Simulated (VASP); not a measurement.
Input of a VASP 6.6.1 run:

File INCAR:

```
PREC = Accurate
ENCUT = 600
EDIFF = 1E-7
ISMEAR = 0
SIGMA = 0.1
LREAL = F
LASPH = T
NELM = 200
ALGO = Normal
ISIF = 3
LWAVE = F
LCHARG = F
ISPIN = 2
MAGMOM = 1.6 1.6 1.6 1.6 0.32 0.32 0.32 0.32
LORBIT = 11
LMAXMIX = 4
GGA = PE
IBRION = 2
NSW = 80
EDIFFG = -0.015
GGA_COMPAT = F
NELMIN = 4
```

File KPOINTS:

```
Automatic mesh
0
Gamma
  8 8 8
```

Contents of POSCAR:

```
NiO
1.0
    4.2163272433      0.0000000000      0.0000000000
    0.0000000000     -4.2163272433      0.0000000000
    0.0000000000      0.0000000000     -4.2163272433
Ni O
4 4
Direct
    0.0000000000      1.0000000000      1.0000000000
    0.5000000000      0.5000000000      1.0000000000
    0.5000000000      1.0000000000      0.5000000000
    0.0000000000      0.5000000000      0.5000000000
    0.5000000000      0.0000000000      0.0000000000
    0.0000000000      0.5000000000      0.0000000000
    0.0000000000      0.0000000000      0.5000000000
    0.5000000000      0.5000000000      0.5000000000
```

Potentials or basis: VASP PAW PBE potentials, release 64 (Ni, O).

Run with:

```console
$ cat potpaw_PBE.64/Ni/POTCAR potpaw_PBE.64/O/POTCAR > POTCAR
$ mpirun -np 1 vasp_std > vasp.out
```

(1) Predict the relaxed volume.

(2) Estimate the site moments.

(3) What does it give for the relaxed cell?

(4) Estimate the net moment.

Results:

(1) 9.34 Å³/atom.

(2) Ni +1.46; O +0.28 μB.

(3) a = 4.212 Å, b = 4.212 Å, c = 4.212 Å, α = 90.00°, β = 90.00°, γ = 90.00°.

(4) 7.14 μB per cell.

Timing: a run of the PBE cell relaxation behind this (8 atoms in its input) needed 9 min of wall time on one MPI rank of Intel Xeon Platinum 8259CL (Skylake/Cascade Lake). The host was shared, so the time is rough.
